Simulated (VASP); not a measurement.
# WC (P-6m2) in VASP: further runs

WC is run at these levels: r2SCAN, PBE+U; tasks: single point.

All numbers are computed with VASP 6.6.1; they aren't measurements. Logs are shortened: lines on timing, memory, paths and dates and some standing lists are left out, and cuts for length are marked.

**1. The cell of the first run**

The structure is hexagonal, space group P-6m2 (No. 187). The conventional cell has a = 2.926 Å, b = 2.926 Å, c = 2.855 Å, α = 90.00°, β = 90.00°, γ = 120.00°. Within 3.0 Å of W (site symmetry -6m2) lie 6 C at 2.21 Å and 8 W at 2.86 to 2.93 Å. C (site symmetry -6m2) has 6 W at 2.21 Å and 8 C at 2.86 to 2.93 Å within 3.0 Å.

**2. Single point, r2SCAN**

POSCAR reads:

```
WC
1.0
    2.9257489053      0.0000000000      0.0000000000
   -1.4628744527      2.5337728771      0.0000000000
    0.0000000000      0.0000000000      2.8553859779
W C
1 1
Direct
    0.0000000000      0.0000000000      0.0000000000
    0.6666666667      0.3333333333      0.5000000000
```

INCAR.step1 reads:

```
PREC = Accurate
ENCUT = 1430
ISMEAR = -1
SIGMA = 0.05
LREAL = F
LASPH = T
NELM = 120
NBANDS = 16
GGA = PE
ALGO = Normal
EDIFF = 1E-5
LWAVE = T
LCHARG = F
GGA_COMPAT = F
```

INCAR.step2 reads:

```
PREC = Accurate
ENCUT = 1430
EDIFF = 1E-6
ISMEAR = -1
SIGMA = 0.05
LREAL = F
LASPH = T
NELM = 120
ALGO = Normal
ISIF = 2
LWAVE = F
LCHARG = F
METAGGA = R2SCAN
LMIXTAU = T
NBANDS = 16
ISTART = 1
GGA_COMPAT = F
```

KPOINTS reads:

```
regular mesh
0
Gamma
  10 10 9
```

Potentials or basis: VASP PAW PBE potentials, release 64 (W_sv, C_h).

The run is started by

```
cat potpaw_PBE.64/W_sv/POTCAR potpaw_PBE.64/C_h/POTCAR > POTCAR
cp INCAR.step1 INCAR
mpirun -np 1 vasp_std > vasp.out
cp INCAR.step2 INCAR
mpirun -np 1 vasp_std > vasp.out
```

OUTCAR:

```text
PREC = Accurate
   ENCUT = 1430
   EDIFF = 1E-6
   ISMEAR = -1
   LREAL = F
   LASPH = T
   NELM = 120
   ISIF = 2
   METAGGA = R2SCAN
   ISTART = 1

 ion  position               nearest neighbor table
   1  0.000  0.000  0.000-   2 2.21   2 2.21   2 2.21   2 2.21   2 2.21   2 2.21
   2  0.667  0.333  0.500-   1 2.21   1 2.21   1 2.21   1 2.21   1 2.21   1 2.21

  LATTYP: Found a hexagonal cell.
 ALAT       =     2.9257489053
 C/A-ratio  =     0.9759504559

  Lattice vectors:

 A1 = (   2.9257489053,   0.0000000000,   0.0000000000)
 A2 = (  -1.4628744527,   2.5337728771,   0.0000000000)
 A3 = (   0.0000000000,   0.0000000000,   2.8553859779)

Analysis of symmetry for initial positions (statically):
=====================================================================
 Subroutine PRICEL returns:
 Original cell was already a primitive cell.

 Routine SETGRP: Setting up the symmetry group for a
 hexagonal supercell.

 Subroutine GETGRP returns: Found 12 space group operations
 (whereof 12 operations were pure point group operations)
 out of a pool of 24 trial point group operations.

The static configuration has the point symmetry D_3h.

Analysis of symmetry for dynamics (positions and initial velocities):
=====================================================================
 Subroutine PRICEL returns:
 Original cell was already a primitive cell.

 Routine SETGRP: Setting up the symmetry group for a
 hexagonal supercell.

 Subroutine GETGRP returns: Found 12 space group operations
 (whereof 12 operations were pure point group operations)
 out of a pool of 24 trial point group operations.

The dynamic configuration has the point symmetry D_3h.

 Subroutine INISYM returns: Found 12 space group operations
 (whereof 12 operations are pure point group operations),
 and found     1 'primitive' translations

----------------------------------------------------------------------------------------

                                     Primitive cell

  volume of cell :      21.1675

  direct lattice vectors                    reciprocal lattice vectors
     2.925748905  0.000000000  0.000000000     0.341792831  0.197334183  0.000000000
    -1.462874453  2.533772877  0.000000000     0.000000000  0.394668366  0.000000000
     0.000000000  0.000000000  2.855385978     0.000000000  0.000000000  0.350215350

  length of vectors
     2.925748905  2.925748905  2.855385978     0.394668366  0.394668366  0.350215350

  position of ions in fractional coordinates (direct lattice)
     0.000000000  0.000000000  0.000000000
     0.666666667  0.333333333  0.500000000

  ion indices of the primitive-cell ions
   primitive index   ion index
                 1           1
                 2           2

----------------------------------------------------------------------------------------

 KPOINTS: regular mesh

Automatic generation of k-mesh.
 Grid dimensions read from file:
 generate k-points for:   10   10    9

 Generating k-lattice:

  Cartesian coordinates                     Fractional coordinates (reciprocal lattice)
     0.034179283  0.019733418  0.000000000     0.100000000 -0.000000000  0.000000000
     0.000000000  0.039466837  0.000000000     0.000000000  0.100000000  0.000000000
     0.000000000  0.000000000  0.038912817     0.000000000  0.000000000  0.111111111

  Length of vectors
     0.039466837  0.039466837  0.038912817

  Shift w.r.t. Gamma in fractional coordinates (k-lattice)
     0.000000000  0.000000000  0.000000000

 Subroutine IBZKPT returns following result:
 ===========================================

 Found     70 irreducible k-points:

 Following reciprocal coordinates:
            Coordinates               Weight
  0.000000  0.000000  0.000000      1.000000
  0.100000  0.000000  0.000000      6.000000
  0.200000  0.000000  0.000000      6.000000
  0.300000 -0.000000  0.000000      6.000000
  0.400000  0.000000  0.000000      6.000000
  0.500000  0.000000  0.000000      3.000000
[... 16 lines left out ...]
  0.300000  0.100000  0.111111     24.000000
  0.400000  0.100000  0.111111     24.000000
 [... further k-points ...]
   k-points           NKPTS =     70   k-points in BZ     NKDIM =     70   number of bands    NBANDS=     16
   number of dos      NEDOS =    301   number of ions     NIONS =      2
   total plane-waves  NPLWV =  46656
   dimension x,y,z NGX =    36 NGY =   36 NGZ =   36
   dimension x,y,z NGXF=    72 NGYF=   72 NGZF=   72
   ions per type =               1   1
   NGX,Y,Z   is equivalent  to a cutoff of  20.46, 20.46, 20.96 a.u.
   NGXF,Y,Z  is equivalent  to a cutoff of  40.91, 40.91, 41.92 a.u.
 SYSTEM =  unknown system
   PREC   = accura    normal or accurate (medium, high low for compatibility)
   ISTART =      1    job   : 0-new  1-cont  2-samecut
   ICHARG =      0    charge: 1-file 2-atom 10-const
   ISPIN  =      1    spin polarized calculation?
   LNONCOLLINEAR =      F non collinear calculations
   LSORBIT =      F    spin-orbit coupling
   LASPH  =      T    aspherical Exc in radial PAW
   ENCUT  = 1430.0 eV 105.10 Ry   10.25 a.u.   9.02  9.02  8.80*2*pi/ulx,y,z
   NELM   =    120;   NELMIN=  2; NELMDL=  0     # of ELM steps
   EDIFF  = 0.1E-05   stopping-criterion for ELM
   LREAL  =      F    real-space projection
   EDIFFG = 0.1E-04   stopping-criterion for IOM
   NSW    =      0    number of steps for IOM
   IBRION =     -1    ionic relax: 0-MD 1-quasi-New 2-CG
   NFREE  =      0    steps in history (QN), initial steepest desc. (CG)
   ISIF   =      2    stress and relaxation
   ISYM   =      2    0-nonsym 1-usesym 2-fastsym
   POTIM  = 0.5000    time-step for ionic-motion
   TEBEG  =    0.0;   TEEND  =   0.0 temperature during run
   PSTRESS=    0.0 pullay stress
   NELECT =      18.0000    total number of electrons
   NUPDOWN=      -1.0000    fix difference up-down
   EMIN   =  10.00;   EMAX   =-10.00  energy-range for DOS
   EFERMI =   0.00;   METHOD = LEGACY
   ISMEAR =    -1;   SIGMA  =   0.05  broadening in eV -4-tet -1-fermi 0-gaus
   EFERMI_NEDOS =   21; number of points for ismear=-14 and -15
   IALGO  =     38    algorithm
   IMIX   =      4    mixing-type and parameters
     AMIX     =   0.40;   BMIX     =  1.00
     AMIX_MAG =   1.60;   BMIX_MAG =  1.00
  volume/ion in A,a.u.               =      10.58        71.42
  Fermi-wavevector in a.u.,A,eV,Ry     =   1.550991  2.930947 32.729789  2.405572
  Thomas-Fermi vector in A             =   2.655574
   LORBIT       =      0    0 simple, 1 ext, 2 COOP (PROOUT), +10 PAW based schemes
   METAGGA = R2SCAN    functional components
   LHFCALC =     F    Hartree Fock is set to
   AEXX    =    0.0000 exact exchange contribution
   IVDW    =     0    specifies the selected vdW correction
   LEPSILON=     F    determine dielectric tensor
   LRPA    =     F    only Hartree local field effects (RPA)
 non-spin polarized calculation
  energy-cutoff  :     1430.00
  volume of cell :       21.17
 maximum number of plane-waves:      2627
   NGX = 19   NGY = 19   NGZ = 17

 number of electron      18.0000000 magnetization

 Free energy of the ion-electron system (eV)
  ---------------------------------------------------
  ext. energy  EPLUGINS =         0.00000000
  ---------------------------------------------------
  free energy    TOTEN  =       -61.62608838 eV

  energy without entropy =      -61.62404774  energy(sigma->0) =      -61.62506806

 E-fermi :  11.0413     XC(G=0): -14.8474

 val. band max:       10.9809343257   @ k =   0.0000   0.0000   0.3333
 cond. band min:      11.0421426773   @ k =   0.4000   0.2000   0.0000
 fundamental gap:      0.0612083517
 Fermi energy:        11.0412773052

 k-point     1 :       0.0000    0.0000    0.0000
  band No.  band energies     occupation
      1     -64.9786      2.00000
      2     -28.2893      2.00000
      3     -28.1849      2.00000
      4     -28.1849      2.00000
      5      -4.0788      2.00000
      6       6.6326      2.00000
[... 8 lines left out ...]
     15      26.0689      0.00000
     16      28.4081      0.00000

 k-point     2 :       0.1000    0.0000    0.0000
  band No.  band energies     occupation
      1     -64.9729      2.00000
      2     -28.2789      2.00000
      3     -28.2657      2.00000
      4     -28.2032      2.00000
      5      -3.8178      2.00000
      6       6.6728      2.00000
[... 8 lines left out ...]
     15      25.6168      0.00000
     16      28.9728      0.00000

 k-point     3 :       0.2000    0.0000    0.0000
  band No.  band energies     occupation
      1     -64.9580      2.00000
      2     -28.4731      2.00000
      3     -28.2516      2.00000
      4     -28.2507      2.00000
      5      -3.0995      2.00000
      6       5.9036      2.00000
[... 8 lines left out ...]
     15      25.4601      0.00000
     16      30.2810      0.00000

 k-point     4 :       0.3000   -0.0000    0.0000
  band No.  band energies     occupation
      1     -64.9396      2.00000
      2     -28.7212      2.00000
      3     -28.3089      2.00000
      4     -28.2176      2.00000
      5      -2.1089      2.00000
      6       4.8682      2.00000
[... 8 lines left out ...]
     15      26.4139      0.00000
     16      28.9030      0.00000
[... 324 lines left out ...]
 k-point    22 :       0.2000    0.1000    0.1111
  band No.  band energies     occupation
      1     -64.9412      2.00000
      2     -28.6067      2.00000
      3     -28.3145      2.00000
      4     -28.3007      2.00000
      5      -2.2516      2.00000
      6       5.4349      2.00000
[... 8 lines left out ...]
     15      25.3991      0.00000
     16      29.3346      0.00000

 k-point    23 :       0.3000    0.1000    0.1111
  band No.  band energies     occupation
      1     -64.9245      2.00000
      2     -28.8116      2.00000
      3     -28.3675      2.00000
      4     -28.2817      2.00000
      5      -1.3286      2.00000
      6       4.5302      2.00000
[... 8 lines left out ...]
     15      25.9248      0.00000
     16      28.3331      0.00000

 k-point    24 :       0.4000    0.1000    0.1111
  band No.  band energies     occupation
      1     -64.9142      2.00000
      2     -28.9354      2.00000
      3     -28.4084      2.00000
      4     -28.2613      2.00000
      5      -0.6553      2.00000
      6       3.9516      2.00000
[... 8 lines left out ...]
     15      24.9905      0.00000
     16      29.2653      0.00000

 [... further k-points ...]
[... 5 lines left out ...]
  --------------------------------------------------------------------------------------
  -------------------------------------------------------------------------------------
  Total       -0.4964077     -0.4964077     -0.8892713      0.0000000     -0.0000000     -0.0000000
  in kB      -37.5733173    -37.5733173    -67.3093323      0.0000000     -0.0000000     -0.0000000
  external PRESSURE =     -47.4853223 kB  Pullay stress =       0.0000000 kB

 VOLUME and BASIS-vectors are now :
 -----------------------------------------------------------------------------
  energy-cutoff  :     1430.00
  volume of cell :       21.17
      direct lattice vectors                 reciprocal lattice vectors
     2.925748905  0.000000000  0.000000000     0.341792831  0.197334183  0.000000000
    -1.462874453  2.533772877  0.000000000     0.000000000  0.394668366  0.000000000
     0.000000000  0.000000000  2.855385978     0.000000000  0.000000000  0.350215350

 POSITION                                       TOTAL-FORCE (eV/Angst)
 -----------------------------------------------------------------------------------
      0.00000      0.00000      0.00000         0.000000      0.000000      0.000000
      1.46287      0.84459      1.42769        -0.000000      0.000000      0.000000
 -----------------------------------------------------------------------------------
    total drift:                               -0.000000      0.000000      0.000000

  FREE ENERGIE OF THE ION-ELECTRON SYSTEM (eV)
  ---------------------------------------------------
  free  energy   TOTEN  =       -61.6260883785 eV

  energy  without entropy=      -61.6240477375  energy(sigma->0) =      -61.62506806
```

It took 1.8 min on 1 thread of Intel Xeon 6975P-C (Granite Rapids), shared host; peak memory 0.3 GiB.

Results:

```yaml
Free_energy: -61.6261 eV
Pressure: -4.7 GPa
Band_gap_on_the_k_mesh: zero (bands 9 and 10 overlap by 1.19 eV)
```

Caveat: the cell stands under tension; the PAW data sets were made with another functional, which shifts forces and pressure a little; spin-orbit coupling is left out, which moves the levels of the heavy elements.

**3. Single point, PBE+U**

This run uses another cell than the first one, of 10.53 Å³/atom.

INCAR reads:

```
SYSTEM = WC
ALGO = Normal ; EDIFF = 1E-6
ENCUT = 1300 ; GGA = PE
GGA_COMPAT = .FALSE. ; ISIF = 2
ISMEAR = -1 ; LASPH = .TRUE.
LCHARG = .TRUE. ; LDAU = .TRUE.
LDAUJ = 0 0 ; LDAUL = 2 -1
LDAUPRINT = 1 ; LDAUTYPE = 2
LDAUU = 2 0 ; LELF = .TRUE.
LMAXMIX = 4 ; LREAL = .FALSE.
LVHAR = .TRUE. ; LWAVE = .FALSE.
NBANDS = 16 ; NELM = 200
PREC = Accurate ; SIGMA = 0.05
```

KPOINTS reads:

```
k-points
0
G
  10 10 9
  0 0 0
```

POSCAR reads:

```
WC
1.0
    2.9238404790      0.0000000000      0.0000000000
   -1.4619202395      2.5321201315      0.0000000000
    0.0000000000      0.0000000000      2.8451912899
W C
1 1
Direct
    0.0000000000      0.0000000000      0.0000000000
    0.6666666667      0.3333333333      0.5000000000
```

Potentials or basis: VASP PAW PBE potentials, release 64 (W_sv, C_h).

The run is started by

```
cat potpaw_PBE.64/W_sv/POTCAR potpaw_PBE.64/C_h/POTCAR > POTCAR
mpirun -np 1 vasp_std > vasp.out
```

OUTCAR:

```text
SYSTEM = WC
   EDIFF = 1E-6
   ENCUT = 1300
   GGA = PE
   ISIF = 2
   ISMEAR = -1
   LASPH = .TRUE.
   LREAL = .FALSE.
   NELM = 200
   PREC = Accurate

 ion  position               nearest neighbor table
   1  0.000  0.000  0.000-   2 2.21   2 2.21   2 2.21   2 2.21   2 2.21   2 2.21
   2  0.667  0.333  0.500-   1 2.21   1 2.21   1 2.21   1 2.21   1 2.21   1 2.21

  LATTYP: Found a hexagonal cell.
 ALAT       =     2.9238404790
 C/A-ratio  =     0.9731007250

  Lattice vectors:

 A1 = (   2.9238404790,   0.0000000000,   0.0000000000)
[... 662 lines left out ...]
      3     -27.0621      2.00000
      4     -26.9175      2.00000
      5       0.3180      2.00000
      6       4.4586      2.00000
[... 8 lines left out ...]
     15      24.4336      0.00000
     16      28.5094      0.00000

 [... further k-points ...]
[... 5 lines left out ...]
  --------------------------------------------------------------------------------------
  -------------------------------------------------------------------------------------
  Total        0.5913656      0.5913656      0.7630358     -0.0000000     -0.0000000     -0.0000000
  in kB       44.9797672     44.9797672     58.0371450     -0.0000000     -0.0000000     -0.0000000
  external PRESSURE =      49.3322265 kB  Pullay stress =       0.0000000 kB

 VOLUME and BASIS-vectors are now :
 -----------------------------------------------------------------------------
  energy-cutoff  :     1300.00
  volume of cell :       21.06
      direct lattice vectors                 reciprocal lattice vectors
     2.923840479  0.000000000  0.000000000     0.342015923  0.197462985  0.000000000
    -1.461920239  2.532120132  0.000000000     0.000000000  0.394925970  0.000000000
     0.000000000  0.000000000  2.845191290     0.000000000  0.000000000  0.351470217

 POSITION                                       TOTAL-FORCE (eV/Angst)
 -----------------------------------------------------------------------------------
      0.00000      0.00000      0.00000         0.000000     -0.000000      0.000000
      1.46192      0.84404      1.42260        -0.000000      0.000000      0.000000
 -----------------------------------------------------------------------------------
    total drift:                               -0.000000      0.000000      0.000000

  FREE ENERGIE OF THE ION-ELECTRON SYSTEM (eV)
  ---------------------------------------------------
  free  energy   TOTEN  =       -20.2148840318 eV

  energy  without entropy=      -20.2127961174  energy(sigma->0) =      -20.21384007
```

Wall time 62 s (1 thread of Intel Xeon Platinum 8488C (Sapphire Rapids), shared host); peak memory 0.27 GiB.

What came out:

```
Free energy            : -20.2149 eV
Pressure               : 4.9 GPa
Band gap on the k mesh : zero (bands 9 and 10 overlap by 1.10 eV)
```

Eigenvalues of the final occupation matrices:
| site | spin | trace | eigenvalues |
| --- | --- | --- | --- |
| site 1 d | 1 | 1.69 | 0.32 0.32 0.34 0.34 0.36 |
| site 1 d | 2 | 1.69 | 0.32 0.32 0.34 0.34 0.36 |

Caveat: the cell stands under pressure; spin-orbit coupling is left out, which moves the levels of the heavy elements; U without spin polarisation on a metal has little footing; the U is typed as a test and isn't derived for this compound.

The gap in the log of VASP goes by the Fermi energy; the results here count the filled bands.